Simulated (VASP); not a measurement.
# H3W12N in VASP: single point with PBE+D3(BJ)

Aim: the single point of H3W12N with PBE+D3(BJ).

All numbers are computed with VASP 6.6.1; they aren't measurements. Logs are shortened: lines on timing, memory, paths and dates and some standing lists are left out, and cuts for length are marked.

## Step 1: The cell of the first run

The cell holds a slab with vacuum, 16 atoms: a = 5.472 Å, b = 5.472 Å, c = 23.942 Å, α = 90.00°, β = 90.00°, γ = 109.47°.

## Step 2: Single point, PBE+D3(BJ)

INCAR reads:

```
ALGO = Normal
DIPOL = 0.5 0.5 0.476
EDIFF = 1E-6
ENCUT = 520
GGA = PE
IDIPOL = 3
ISIF = 2
ISMEAR = 0
IVDW = 12
LASPH = True
LCHARG = True
LDIPOL = True
LELF = True
LREAL = Auto
LVACPOTAV = True
LVHAR = True
LWAVE = False
NBANDS = 102
NELM = 100
PREC = Accurate
SIGMA = 0.1
```

KPOINTS reads:

```
k-points
0
Gamma
  4 4 1
```

POSCAR reads:

```
H3W12N
1.0
    5.4721979736      0.0000000000      0.0000000000
   -1.8240659912      5.1592377269      0.0000000000
    0.0000000000      0.0000000000     23.9419309356
W N H
12 1 3
Direct
    0.2500000000      0.2500000000      0.3341418043
    0.2500000000      0.7500000000      0.3341418043
    0.7500000000      0.2500000000      0.3341418043
    0.7500000000      0.7500000000      0.3341418043
    0.5012374187      0.5010721326      0.4248838962
    0.4978799866      0.0021223236      0.4253687269
    0.0021885275      0.4979225559      0.4254073655
   -0.0010076221     -0.0010936654      0.4248794490
    0.7506478150      0.7498185014      0.5163668399
    0.7500241731      0.2498376326      0.5155680678
    0.2505157696      0.7500194080      0.5155783577
    0.2502371387      0.2499230334      0.5215707553
    0.2461605701      0.2545702835      0.6166110230
    0.1288259329      0.3563222283      0.6290218863
    0.4303299479      0.3439727756      0.6310761729
    0.1743895978      0.0686982938      0.6312725806
```

Potentials or basis: VASP PAW PBE potentials, release 64 (W_sv, N, H).

Command:

```
$ cat potpaw_PBE.64/W_sv/POTCAR potpaw_PBE.64/N/POTCAR potpaw_PBE.64/H/POTCAR > POTCAR
$ mpirun -np 1 vasp_std > vasp.out
```

OUTCAR:

```text
EDIFF = 1E-6
   ENCUT = 520
   GGA = PE
   ISIF = 2
   ISMEAR = 0
   IVDW = 12
   LASPH = True
   LREAL = Auto
   NELM = 100
   PREC = Accurate
 IVDW          = 12

 ion  position               nearest neighbor table
   1  0.250  0.250  0.334-   8 2.69   5 2.69   3 2.74   3 2.74   2 2.74   2 2.74   6 3.11   7 3.11
                             4 3.16   4 3.16
   2  0.250  0.750  0.334-   6 2.70   7 2.70   4 2.74   4 2.74   1 2.74   1 2.74   8 3.12   5 3.12
                             3 3.16   3 3.16
   3  0.750  0.250  0.334-   6 2.70   7 2.70   1 2.74   1 2.74   4 2.74   4 2.74   5 3.12   8 3.12
                             2 3.16   2 3.16
   4  0.750  0.750  0.334-   5 2.68   8 2.68   2 2.74   2 2.74   3 2.74   3 2.74   6 3.14   7 3.14
                             1 3.16   1 3.16
   5  0.501  0.501  0.425-   4 2.68   1 2.69   9 2.70   6 2.72   7 2.73   7 2.75   6 2.75  12 2.81
                            11 3.11  10 3.12   3 3.12   2 3.12   8 3.15   8 3.17
   6  0.498  0.002  0.425-  11 2.67  10 2.68   3 2.70   2 2.70   8 2.72   5 2.72   5 2.75   8 2.75
                             1 3.11   9 3.14   4 3.14   7 3.16   7 3.16  12 3.19
   7  0.002  0.498  0.425-  10 2.68  11 2.68   2 2.70   3 2.70   8 2.72   5 2.73   5 2.75   8 2.75
                             1 3.11   9 3.13   4 3.14   6 3.16   6 3.16  12 3.20
   8  0.999  0.999  0.425-   4 2.68   1 2.69   9 2.70   6 2.72   7 2.72   7 2.75   6 2.75  12 2.81
                            10 3.12   2 3.12   3 3.12  11 3.12   5 3.15   5 3.17
   9  0.751  0.750  0.516-   8 2.70   5 2.70  10 2.73  11 2.74  11 2.74  10 2.74   7 3.13   6 3.14
                            12 3.16  12 3.16
  10  0.750  0.250  0.516-   7 2.68   6 2.68   9 2.73   9 2.74  12 2.74  12 2.74   8 3.12   5 3.12
                            11 3.16  11 3.16
  11  0.251  0.750  0.516-   6 2.67   7 2.68   9 2.74   9 2.74  12 2.74  12 2.74   5 3.11   8 3.12
                            10 3.16  10 3.16
  12  0.250  0.250  0.522-  13 2.28  10 2.74  11 2.74  11 2.74  10 2.74   5 2.81   8 2.81   9 3.16
                             9 3.16   6 3.19   7 3.20
  13  0.246  0.255  0.617-  16 1.02  15 1.02  14 1.02  12 2.28
  14  0.129  0.356  0.629-  13 1.02
  15  0.430  0.344  0.631-  13 1.02
  16  0.174  0.069  0.631-  13 1.02

  LATTYP: Found a base centered orthorhombic cell.
 ALAT       =     6.3187499463
 B/A-ratio  =     1.4142135624
 C/A-ratio  =     3.7890296560

  Lattice vectors:

 A1 = (   5.4721979736,   0.0000000000,   0.0000000000)
 A2 = (  -1.8240659912,   5.1592377269,   0.0000000000)
 A3 = (   0.0000000000,   0.0000000000,  23.9419309356)

Analysis of symmetry for initial positions (statically):
=====================================================================
 Subroutine PRICEL returns:
 Original cell was already a primitive cell.

 Routine SETGRP: Setting up the symmetry group for a
 base centered orthorhombic supercell.

 Subroutine GETGRP returns: Found  1 space group operations
 (whereof  1 operations were pure point group operations)
 out of a pool of  8 trial point group operations.

The static configuration has the point symmetry C_1 .

Analysis of symmetry for dynamics (positions and initial velocities):
=====================================================================
 Subroutine PRICEL returns:
 Original cell was already a primitive cell.

 Routine SETGRP: Setting up the symmetry group for a
 base centered orthorhombic supercell.

 Subroutine GETGRP returns: Found  1 space group operations
 (whereof  1 operations were pure point group operations)
 out of a pool of  8 trial point group operations.

The dynamic configuration has the point symmetry C_1 .

 Subroutine INISYM returns: Found  1 space group operations
 (whereof  1 operations are pure point group operations),
 and found     1 'primitive' translations

----------------------------------------------------------------------------------------

                                     Primitive cell

  volume of cell :     675.9375

  direct lattice vectors                    reciprocal lattice vectors
     5.472197974  0.000000000  0.000000000     0.182741927  0.064609028  0.000000000
    -1.824065991  5.159237727  0.000000000     0.000000000  0.193827083  0.000000000
     0.000000000  0.000000000 23.941930936     0.000000000  0.000000000  0.041767726

  length of vectors
     5.472197974  5.472197974 23.941930936     0.193827083  0.193827083  0.041767726

  position of ions in fractional coordinates (direct lattice)
     0.250000000  0.250000000  0.334141804
     0.250000000  0.750000000  0.334141804
     0.750000000  0.250000000  0.334141804
     0.750000000  0.750000000  0.334141804
     0.501237419  0.501072133  0.424883896
     0.497879987  0.002122324  0.425368727
[... 8 lines left out ...]
     0.430329948  0.343972776  0.631076173
     0.174389598  0.068698294  0.631272581
[... 34 lines left out ...]

  Length of vectors
     0.048456771  0.048456771  0.041767726

  Shift w.r.t. Gamma in fractional coordinates (k-lattice)
     0.000000000  0.000000000  0.000000000

 Subroutine IBZKPT returns following result:
 ===========================================

 Found     10 irreducible k-points:

 Following reciprocal coordinates:
            Coordinates               Weight
  0.000000  0.000000  0.000000      1.000000
  0.250000 -0.000000  0.000000      2.000000
  0.000000  0.250000  0.000000      2.000000
  0.500000 -0.000000  0.000000      1.000000
  0.000000  0.500000  0.000000      1.000000
  0.250000  0.250000  0.000000      2.000000
  0.500000  0.250000  0.000000      2.000000
  0.250000  0.500000  0.000000      2.000000
 -0.250000  0.250000  0.000000      2.000000
  0.500000  0.500000  0.000000      1.000000
   k-points           NKPTS =     10   k-points in BZ     NKDIM =     10   number of bands    NBANDS=    102
   number of dos      NEDOS =    301   number of ions     NIONS =     16
   total plane-waves  NPLWV = 317520
   dimension x,y,z NGX =    42 NGY =   42 NGZ =  180
   dimension x,y,z NGXF=    84 NGYF=   84 NGZF=  360
   ions per type =              12   1   3
   NGX,Y,Z   is equivalent  to a cutoff of  12.76, 12.76, 12.50 a.u.
   NGXF,Y,Z  is equivalent  to a cutoff of  25.52, 25.52, 25.00 a.u.
 SYSTEM =  unknown system
   PREC   = accura    normal or accurate (medium, high low for compatibility)
   ISTART =      0    job   : 0-new  1-cont  2-samecut
   ICHARG =      2    charge: 1-file 2-atom 10-const
   ISPIN  =      1    spin polarized calculation?
   LNONCOLLINEAR =      F non collinear calculations
   LSORBIT =      F    spin-orbit coupling
   LASPH  =      T    aspherical Exc in radial PAW
   ENCUT  =  520.0 eV  38.22 Ry    6.18 a.u.  10.17 10.17 44.52*2*pi/ulx,y,z
   NELM   =    100;   NELMIN=  2; NELMDL= -5     # of ELM steps
   EDIFF  = 0.1E-05   stopping-criterion for ELM
   LREAL  =      T    real-space projection
   EDIFFG = 0.1E-04   stopping-criterion for IOM
   NSW    =      0    number of steps for IOM
[... 5 lines left out ...]
   TEBEG  =    0.0;   TEEND  =   0.0 temperature during run
   PSTRESS=    0.0 pullay stress
   NELECT =     176.0000    total number of electrons
   NUPDOWN=      -1.0000    fix difference up-down
   EMIN   =  10.00;   EMAX   =-10.00  energy-range for DOS
   EFERMI =   0.00;   METHOD = LEGACY
   ISMEAR =     0;   SIGMA  =   0.10  broadening in eV -4-tet -1-fermi 0-gaus
   EFERMI_NEDOS =   21; number of points for ismear=-14 and -15
   IALGO  =     38    algorithm
   IMIX   =      4    mixing-type and parameters
     AMIX     =   0.40;   BMIX     =  1.00
     AMIX_MAG =   1.60;   BMIX_MAG =  1.00
  volume/ion in A,a.u.               =      42.25       285.09
  Fermi-wavevector in a.u.,A,eV,Ry     =   1.045386  1.975494 14.868894  1.092833
  Thomas-Fermi vector in A             =   2.180180
   LORBIT       =      0    0 simple, 1 ext, 2 COOP (PROOUT), +10 PAW based schemes
   GGA     = PE    functional components
   LHFCALC =     F    Hartree Fock is set to
   AEXX    =    0.0000 exact exchange contribution
   IVDW    =    12    specifies the selected vdW correction
   LEPSILON=     F    determine dielectric tensor
   LRPA    =     F    only Hartree local field effects (RPA)
 non-spin polarized calculation
 Gauss-broadening in eV      SIGMA  =   0.10
  energy-cutoff  :      520.00
  volume of cell :      675.94
 maximum number of plane-waves:     18243
 NGX is ok and might be reduce to    42

 dipolmoment           0.000000      0.000000      0.152951 electrons x Angstroem

 number of electron     176.0000031 magnetization

 dipolmoment           0.000000      0.000000     -0.359905 electrons x Angstroem

 Free energy of the ion-electron system (eV)
  ---------------------------------------------------
  ext. energy  EPLUGINS =         0.00000000
  ---------------------------------------------------
  free energy    TOTEN  =      -164.09462512 eV

  energy without entropy =     -164.02767124  energy(sigma->0) =     -164.06114818

 E-fermi :   0.8050     XC(G=0):  -5.0785

 val. band max:        0.7820329142   @ k =   0.0000   0.0000   0.0000
 cond. band min:       0.8233564972   @ k =   0.2500   0.2500   0.0000
 fundamental gap:      0.0413235830
 Fermi energy:         0.8049876280

 k-point     1 :       0.0000    0.0000    0.0000
  band No.  band energies     occupation
      1     -73.2592      2.00000
      2     -73.2014      2.00000
      3     -73.1632      2.00000
      4     -73.1609      2.00000
      5     -73.1250      2.00000
      6     -73.1119      2.00000
[... 1019 lines left out ...]
     99       1.8544      0.00000
    100       1.9233      0.00000
 [bands above 100 left out]

------------------------ aborting loop because EDIFF is reached ----------------------------------------

 Edisp (eV)   -5.62085

 E8    (eV) :    -2.9464

  FORCE on cell =-STRESS in cart. coord.  units (eV):
  Direction    XX          YY          ZZ          XY          YZ          ZX
  --------------------------------------------------------------------------------------
  -------------------------------------------------------------------------------------
  Total     -12.14147   -13.86375     0.45004    -2.44381    -0.01184    -0.02131
  in kB     -28.77899   -32.86131     1.06673    -5.79257    -0.02807    -0.05050
  external pressure =      -20.19 kB  Pullay stress =        0.00 kB

 VOLUME and BASIS-vectors are now :
 -----------------------------------------------------------------------------
  energy-cutoff  :      520.00
  volume of cell :      675.94
      direct lattice vectors                 reciprocal lattice vectors
     5.472197974  0.000000000  0.000000000     0.182741927  0.064609028  0.000000000
    -1.824065991  5.159237727  0.000000000     0.000000000  0.193827083  0.000000000
     0.000000000  0.000000000 23.941930936     0.000000000  0.000000000  0.041767726

 POSITION                                       TOTAL-FORCE (eV/Angst)
 -----------------------------------------------------------------------------------
      0.91203      1.28981      8.00000         0.002416      0.000818     -0.167251
      0.00000      3.86943      8.00000         0.001702     -0.004837     -0.058355
      3.64813      1.28981      8.00000         0.003502     -0.000583     -0.058155
      2.73610      3.86943      8.00000         0.001113      0.001626      0.117505
      1.82888      2.58515     10.17254        -0.002115      0.004638      0.001735
      2.72063      0.01095     10.18415        -0.001503      0.005295     -0.001550
[... 8 lines left out ...]
      1.72742      1.77464     15.10918        -0.021340     -0.015059     -0.023325
      0.82898      0.35443     15.11388        -0.001438      0.016316     -0.019123
 -----------------------------------------------------------------------------------
    total drift:                               -0.000313      0.000185     -0.009373

  FREE ENERGIE OF THE ION-ELECTRON SYSTEM (eV)
  ---------------------------------------------------
  free  energy   TOTEN  =      -169.7154725530 eV

  energy  without entropy=     -169.6485186736  energy(sigma->0) =     -169.68199561

 vacuum level on the upper side and lower side of the slab         3.356         5.662
```

It took 68 min on 1 thread of Intel Xeon 8259CL, shared host; peak memory 0.92 GiB.

What came out:

| Property | Result |
| --- | --- |
| Free energy | -169.7155 eV |
| Largest force | 0.167 eV/Å |
| Band gap on the k mesh | zero (bands 88 and 89 overlap by 1.32 eV) |
| Dispersion energy per atom | -0.351 eV |

Forces on the atoms (eV/Å):
```
W    0.002  0.001 -0.167
W    0.002 -0.005 -0.058
W    0.004 -0.001 -0.058
W    0.001  0.002  0.118
W   -0.002  0.005  0.002
W   -0.002  0.005 -0.002
W   -0.005  0.002  0.001
W    0.000 -0.001  0.003
W   -0.003 -0.002  0.036
W    0.007 -0.006  0.048
W    0.005 -0.006  0.043
W   -0.007  0.006  0.029
N    0.002  0.014  0.068
H    0.020 -0.014 -0.020
H   -0.021 -0.015 -0.023
H   -0.001  0.016 -0.019
```

Caveat: spin-orbit coupling is left out, which moves the levels of the heavy elements.

The gap in the log of VASP goes by the Fermi energy; the results here count the filled bands.